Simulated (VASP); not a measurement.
# CuSi16 (a cell with a defect) in VASP: relaxation of the atoms with PBE

Aim: the relaxation of the atoms of CuSi16 (a cell with a defect) with PBE.

Program: VASP 6.6.1. These are calculated values, not measurements. Logs are shortened: lines on timing, memory, paths and dates and some standing lists are left out, and cuts for length are marked.

**1. The cell of the first run**

The cell holds a defect, 17 atoms: a = 7.679 Å, b = 7.679 Å, c = 7.679 Å, α = 60.00°, β = 60.00°, γ = 60.00°.

**2. Relaxation of the atoms, PBE**

INCAR reads:

```
SYSTEM = CuSi16
PREC = Accurate
ENCUT = 520
EDIFF = 1E-7
ISMEAR = -1
SIGMA = 0.05
LREAL = Auto
LASPH = .True.
NELM = 80
ALGO = Normal
ISIF = 2
LWAVE = .False.
LCHARG = .False.
GGA = PE
IBRION = 2
NSW = 80
EDIFFG = -0.03
NELECT = 74.0
```

KPOINTS reads:

```
regular mesh
0
Gamma
  2 2 2
  0 0 0
```

POSCAR reads:

```
CuSi16
1.0
    0.0000000000      5.4300000000      5.4300000000
    5.4300000000      0.0000000000      5.4300000000
    5.4300000000      5.4300000000      0.0000000000
Si Cu
16 1
Direct
    0.0000000000      0.0000000000      0.0000000000
    0.1250000000      0.1250000000      0.1250000000
    0.0000000000      0.0000000000      0.5000000000
    0.1250000000      0.1250000000      0.6250000000
    0.0000000000      0.5000000000      0.0000000000
    0.1250000000      0.6250000000      0.1250000000
    0.0000000000      0.5000000000      0.5000000000
    0.1250000000      0.6250000000      0.6250000000
    0.5000000000      0.0000000000      0.0000000000
    0.6250000000      0.1250000000      0.1250000000
    0.5000000000      0.0000000000      0.5000000000
    0.6250000000      0.1250000000      0.6250000000
    0.5000000000      0.5000000000      0.0000000000
    0.6250000000      0.6250000000      0.1250000000
    0.5000000000      0.5000000000      0.5000000000
    0.6250000000      0.6250000000      0.6250000000
    0.3758686000      0.8754167000      0.8688257000
```

Potentials or basis: VASP PAW PBE potentials, release 64 (Si, Cu).

Launch:

```
$ cat potpaw_PBE.64/Si/POTCAR potpaw_PBE.64/Cu/POTCAR > POTCAR
$ mpirun -np 1 vasp_std > vasp.out
```

OUTCAR:

```text
SYSTEM = CuSi16
   PREC = Accurate
   ENCUT = 520
   EDIFF = 1E-7
   ISMEAR = -1
   LREAL = Auto
   LASPH = .True.
   NELM = 80
   ISIF = 2
   GGA = PE
   IBRION = 2
   NSW = 80
   EDIFFG = -0.03
   NELECT = 74.0

 ion  position               nearest neighbor table
   1  0.000  0.000  0.000-   2 2.35   4 2.35   6 2.35  10 2.35  17 2.36
   2  0.125  0.125  0.125-   1 2.35   3 2.35   5 2.35   9 2.35  17 2.75
   3  0.000  0.000  0.500-   2 2.35   4 2.35   8 2.35  12 2.35
   4  0.125  0.125  0.625-   1 2.35   3 2.35   7 2.35  11 2.35  17 2.69
   5  0.000  0.500  0.000-   2 2.35   6 2.35   8 2.35  14 2.35
   6  0.125  0.625  0.125-   1 2.35   5 2.35   7 2.35  13 2.35  17 2.72
   7  0.000  0.500  0.500-   4 2.35   6 2.35   8 2.35  16 2.35
   8  0.125  0.625  0.625-   3 2.35   5 2.35   7 2.35  15 2.35
   9  0.500  0.000  0.000-   2 2.35  10 2.35  12 2.35  14 2.35  17 2.38
  10  0.625  0.125  0.125-   1 2.35   9 2.35  11 2.35  13 2.35
  11  0.500  0.000  0.500-  17 2.31  10 2.35  12 2.35  16 2.35   4 2.35
  12  0.625  0.125  0.625-   3 2.35   9 2.35  11 2.35  15 2.35  17 2.71
  13  0.500  0.500  0.000-   6 2.35  10 2.35  14 2.35  16 2.35  17 2.35
  14  0.625  0.625  0.125-   5 2.35   9 2.35  13 2.35  15 2.35  17 2.74
  15  0.500  0.500  0.500-   8 2.35  12 2.35  14 2.35  16 2.35
  16  0.625  0.625  0.625-   7 2.35  11 2.35  13 2.35  15 2.35  17 2.68
  17  0.376  0.875  0.869-  11 2.31  13 2.35   1 2.36   9 2.38  16 2.68   4 2.69  12 2.71   6 2.72
                            14 2.74   2 2.75

  LATTYP: Found a face centered cubic cell.
 ALAT       =    10.8600000000

  Lattice vectors:

 A1 = (   0.0000000000,   5.4300000000,   5.4300000000)
 A2 = (   5.4300000000,   0.0000000000,   5.4300000000)
 A3 = (   5.4300000000,   5.4300000000,   0.0000000000)

Analysis of symmetry for initial positions (statically):
=====================================================================
 Subroutine PRICEL returns:
 Original cell was already a primitive cell.

 Routine SETGRP: Setting up the symmetry group for a
 face centered cubic supercell.

 Subroutine GETGRP returns: Found  1 space group operations
 (whereof  1 operations were pure point group operations)
 out of a pool of 48 trial point group operations.

The static configuration has the point symmetry C_1 .

Analysis of symmetry for dynamics (positions and initial velocities):
=====================================================================
 Subroutine PRICEL returns:
 Original cell was already a primitive cell.

 Routine SETGRP: Setting up the symmetry group for a
 face centered cubic supercell.

 Subroutine GETGRP returns: Found  1 space group operations
 (whereof  1 operations were pure point group operations)
 out of a pool of 48 trial point group operations.

The dynamic configuration has the point symmetry C_1 .

 Subroutine INISYM returns: Found  1 space group operations
 (whereof  1 operations are pure point group operations),
 and found     1 'primitive' translations

----------------------------------------------------------------------------------------

                                     Primitive cell

  volume of cell :     320.2060

  direct lattice vectors                    reciprocal lattice vectors
     0.000000000  5.430000000  5.430000000    -0.092081031  0.092081031  0.092081031
     5.430000000  0.000000000  5.430000000     0.092081031 -0.092081031  0.092081031
     5.430000000  5.430000000  0.000000000     0.092081031  0.092081031 -0.092081031

  length of vectors
     7.679179644  7.679179644  7.679179644     0.159489025  0.159489025  0.159489025

  position of ions in fractional coordinates (direct lattice)
     0.000000000  0.000000000  0.000000000
     0.125000000  0.125000000  0.125000000
     0.000000000  0.000000000  0.500000000
     0.125000000  0.125000000  0.625000000
     0.000000000  0.500000000  0.000000000
     0.125000000  0.625000000  0.125000000
[... 9 lines left out ...]
     0.625000000  0.625000000  0.625000000
     0.375868600  0.875416700  0.868825700

  ion indices of the primitive-cell ions
   primitive index   ion index
                 1           1
                 2           2
                 3           3
                 4           4
                 5           5
                 6           6
[... 9 lines left out ...]
                16          16
                17          17

----------------------------------------------------------------------------------------

 KPOINTS: regular mesh

Automatic generation of k-mesh.
 Grid dimensions read from file:
 generate k-points for:    2    2    2

 Generating k-lattice:

  Cartesian coordinates                     Fractional coordinates (reciprocal lattice)
    -0.046040516  0.046040516  0.046040516     0.500000000  0.000000000  0.000000000
     0.046040516 -0.046040516  0.046040516     0.000000000  0.500000000  0.000000000
     0.046040516  0.046040516 -0.046040516     0.000000000  0.000000000  0.500000000

  Length of vectors
     0.079744512  0.079744512  0.079744512

  Shift w.r.t. Gamma in fractional coordinates (k-lattice)
     0.000000000  0.000000000  0.000000000

 Subroutine IBZKPT returns following result:
 ===========================================

 Found      8 irreducible k-points:

 Following reciprocal coordinates:
            Coordinates               Weight
  0.000000  0.000000  0.000000      1.000000
  0.500000  0.000000  0.000000      1.000000
  0.000000  0.500000  0.000000      1.000000
  0.000000  0.000000  0.500000      1.000000
  0.500000  0.500000  0.500000      1.000000
  0.500000  0.500000  0.000000      1.000000
  0.000000  0.500000  0.500000      1.000000
  0.500000  0.000000  0.500000      1.000000
   k-points           NKPTS =      8   k-points in BZ     NKDIM =      8   number of bands    NBANDS=     46
   number of dos      NEDOS =    301   number of ions     NIONS =     17
   total plane-waves  NPLWV = 216000
   dimension x,y,z NGX =    60 NGY =   60 NGZ =   60
   dimension x,y,z NGXF=   120 NGYF=  120 NGZF=  120
   ions per type =              16   1
   NGX,Y,Z   is equivalent  to a cutoff of  12.99, 12.99, 12.99 a.u.
   NGXF,Y,Z  is equivalent  to a cutoff of  25.98, 25.98, 25.98 a.u.
 SYSTEM =  CuSi16
   PREC   = accura    normal or accurate (medium, high low for compatibility)
   ISTART =      0    job   : 0-new  1-cont  2-samecut
   ICHARG =      2    charge: 1-file 2-atom 10-const
   ISPIN  =      1    spin polarized calculation?
   LNONCOLLINEAR =      F non collinear calculations
   LSORBIT =      F    spin-orbit coupling
   LASPH  =      T    aspherical Exc in radial PAW
   ENCUT  =  520.0 eV  38.22 Ry    6.18 a.u.  14.28 14.28 14.28*2*pi/ulx,y,z
   NELM   =     80;   NELMIN=  2; NELMDL= -5     # of ELM steps
   EDIFF  = 0.1E-06   stopping-criterion for ELM
   LREAL  =      T    real-space projection
   EDIFFG = -.3E-01   stopping-criterion for IOM
   NSW    =     80    number of steps for IOM
   IBRION =      2    ionic relax: 0-MD 1-quasi-New 2-CG
   NFREE  =      1    steps in history (QN), initial steepest desc. (CG)
   ISIF   =      2    stress and relaxation
   ISYM   =      2    0-nonsym 1-usesym 2-fastsym
   POTIM  = 0.5000    time-step for ionic-motion
   TEBEG  =    0.0;   TEEND  =   0.0 temperature during run
   PSTRESS=    0.0 pullay stress
   NELECT =      74.0000    total number of electrons
   NUPDOWN=      -1.0000    fix difference up-down
   EMIN   =  10.00;   EMAX   =-10.00  energy-range for DOS
   EFERMI =   0.00;   METHOD = LEGACY
   ISMEAR =    -1;   SIGMA  =   0.05  broadening in eV -4-tet -1-fermi 0-gaus
   EFERMI_NEDOS =   21; number of points for ismear=-14 and -15
   IALGO  =     38    algorithm
   IMIX   =      4    mixing-type and parameters
     AMIX     =   0.40;   BMIX     =  1.00
     AMIX_MAG =   1.60;   BMIX_MAG =  1.00
  volume/ion in A,a.u.               =      18.84       127.11
  Fermi-wavevector in a.u.,A,eV,Ry     =   1.004636  1.898488 13.732283  1.009294
  Thomas-Fermi vector in A             =   2.137265
   LORBIT       =      0    0 simple, 1 ext, 2 COOP (PROOUT), +10 PAW based schemes
   GGA     = PE    functional components
   LHFCALC =     F    Hartree Fock is set to
   AEXX    =    0.0000 exact exchange contribution
   IVDW    =     0    specifies the selected vdW correction
   LEPSILON=     F    determine dielectric tensor
   LRPA    =     F    only Hartree local field effects (RPA)
 conjugate gradient relaxation of ions
 non-spin polarized calculation
  energy-cutoff  :      520.00
  volume of cell :      320.21
 maximum number of plane-waves:      8646
 NGX is ok and might be reduce to    60

--------------------------------------- Ionic step        1  -------------------------------------------

 number of electron      74.0000005 magnetization

 Free energy of the ion-electron system (eV)
  ---------------------------------------------------
  ext. energy  EPLUGINS =         0.00000000
  ---------------------------------------------------
  free energy    TOTEN  =       -94.09903634 eV

  energy without entropy =      -94.07520173  energy(sigma->0) =      -94.08711904

------------------------ aborting loop because EDIFF is reached ----------------------------------------

  FORCE on cell =-STRESS in cart. coord.  units (eV):
  Direction    XX          YY          ZZ          XY          YZ          ZX
  --------------------------------------------------------------------------------------
  -------------------------------------------------------------------------------------
  Total       -0.7416252     -0.7414355     -0.7413800      0.0710546     -0.2558384     -0.2364252
  in kB       -3.7107830     -3.7098341     -3.7095563      0.3555277     -1.2801085     -1.1829728
  external PRESSURE =      -3.7100578 kB  Pullay stress =       0.0000000 kB
[... 240 lines left out ...]
  energy  without entropy=      -94.1789592023  energy(sigma->0) =      -94.19082603

--------------------------------------- Ionic step        6  -------------------------------------------

 number of electron      74.0000002 magnetization

 Free energy of the ion-electron system (eV)
  ---------------------------------------------------
  ext. energy  EPLUGINS =         0.00000000
  ---------------------------------------------------
  free energy    TOTEN  =       -94.20301201 eV

  energy without entropy =      -94.17925843  energy(sigma->0) =      -94.19113522

 E-fermi :   6.3106     XC(G=0):  -9.6030

 val. band max:        6.2872098173   @ k =   0.0000   0.0000   0.0000
 cond. band min:       6.8886701593   @ k =   0.5000   0.5000   0.5000
 fundamental gap:      0.6014603420
 Fermi energy:         6.3106175416

 k-point     1 :       0.0000    0.0000    0.0000
  band No.  band energies     occupation
      1      -5.9010      2.00000
      2      -3.5269      2.00000
      3      -3.5052      2.00000
      4      -3.5026      2.00000
      5      -3.5007      2.00000
      6      -2.0615      2.00000
[... 425 lines left out ...]
  FREE ENERGIE OF THE ION-ELECTRON SYSTEM (eV)
  ---------------------------------------------------
  free  energy   TOTEN  =       -94.2030120103 eV

  energy  without entropy=      -94.1792584261  energy(sigma->0) =      -94.19113522

 reached required accuracy - stopping structural energy minimisation
```

Wall time 20 min (1 thread of Intel Xeon (Emerald Rapids), shared host); peak memory 0.57 GiB.

Results:

```yaml
Free_energy: -94.2030 eV
Energy_gained_by_relaxing: 6.1 meV/atom
Ionic_steps: 6
Largest_force_after_relaxing: 0.027 eV/Å
```

Forces in eV/Å, atoms in the order of the input:
```
Si   0.000 -0.008 -0.004
Si   0.002  0.000 -0.007
Si   0.008  0.000  0.004
Si  -0.005  0.014  0.009
Si   0.003  0.003  0.000
Si   0.005  0.006  0.005
Si  -0.002 -0.003 -0.007
Si   0.004  0.003 -0.001
Si  -0.002 -0.001  0.003
Si  -0.019 -0.018  0.004
Si  -0.007 -0.007  0.004
Si  -0.010 -0.011 -0.008
Si  -0.009  0.001 -0.004
Si  -0.001  0.002 -0.008
Si   0.000  0.008  0.004
Si   0.015 -0.005  0.008
Cu   0.018  0.016 -0.004
```

Step by step:
```
step  energy change (eV)  largest force (eV/Å)  pressure (GPa)
   1              0.0000                1.0372           -0.37
   2             -0.1013                0.1191           -0.75
   3             -0.1014                0.1099           -0.74
   4             -0.1035                0.0533           -0.73
   5             -0.1037                0.0593           -0.73
   6             -0.1040                0.0265           -0.74
```

Final structure:
```
CELL_PARAMETERS angstrom
0.00000 5.43000 5.43000
5.43000 0.00000 5.43000
5.43000 5.43000 0.00000
ATOMIC_POSITIONS crystal
Si 0.99437 0.00185 0.00224
Si 0.12265 0.12725 0.12726
Si 0.00081 0.99752 0.50095
Si 0.12287 0.12733 0.62248
Si 0.00077 0.50078 0.99777
Si 0.12272 0.62270 0.12731
Si 0.00084 0.50085 0.50099
Si 0.12500 0.62501 0.62504
Si 0.50141 0.00144 0.00182
Si 0.62518 0.12510 0.12374
Si 0.50255 0.00258 0.49262
Si 0.62729 0.12729 0.62243
Si 0.50186 0.49426 0.00229
Si 0.62725 0.62264 0.12726
Si 0.49750 0.50082 0.50095
Si 0.62734 0.62285 0.62249
Cu 0.37546 0.87517 0.87118
```

Caveat: the k points lie up to 0.50 Å⁻¹ apart; the cell carries a net charge on a neutralising background, which shifts energy and pressure; the cell is charged against a uniform background, so pressure and absolute levels hang on convention.
